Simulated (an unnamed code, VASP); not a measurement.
Two plane-wave programs on Nb2B

```
CELL_PARAMETERS angstrom
3.31043 0.00000 0.00000
-1.65521 2.86691 0.00000
0.00000 0.00000 3.78043
ATOMIC_POSITIONS crystal
Nb 0.33333 0.66667 0.50000
Nb 0.66667 0.33333 0.50000
B 0.00000 0.00000 0.00000
```

Change from the starting cell: species swapped into the MgB2 type (P6/mmm, No. 191).

Alike in both runs: task relaxation of cell and atoms; functional PBE; k mesh 6 × 6 × 4; occupations gaussian, width 0.1 eV; no spin polarisation.

|  | VASP | unnamed code |
| --- | --- | --- |
| version | VASP 6.6.1 | unnamed code |
| potentials or method | VASP PAW PBE potentials, release 64 (Nb_sv, B), cutoff 600 eV | scalar-relativistic, plane waves, PAW |
| valence electrons in the cell | 29 | 29 |

```tsv
	VASP	unnamed code	unnamed code less VASP
gap on the k mesh at the Fermi level, each at its own relaxed structure (eV)	none	none	-
relaxed volume (Å³/atom)	14.92	14.97	+0.057
relaxed cell length with the largest relative difference (Å)	4.382	4.388	+0.0060
```

A gap of «none» marks a metal or a gap that the smearing closes.

The k mesh is coarse, so the values compare programs but aren't converged. Noted on VASP's run: the volume moved by over 15 %.

Cost of the runs:

|  | VASP | unnamed code |
| --- | --- | --- |
| wall time | not given | 18 s |
| run on | 1 core | 1 thread |
| processor | AMD EPYC 7R43 (Zen 3) | Arm Neoverse V1 |
| launch command | `mpirun -np 1 vasp_std > vasp.out` | `dft run input.yaml --threads 1 --pin off --max-ram 2560MiB --backend cpu --events-out ev --progress --plain --runs-dir out` |

Each run was timed once on a host shared with other jobs, which can slow it. The unnamed code's time covers its whole relaxation, of 16 steps. The unnamed code was a development build. These times show the scale of the cost.
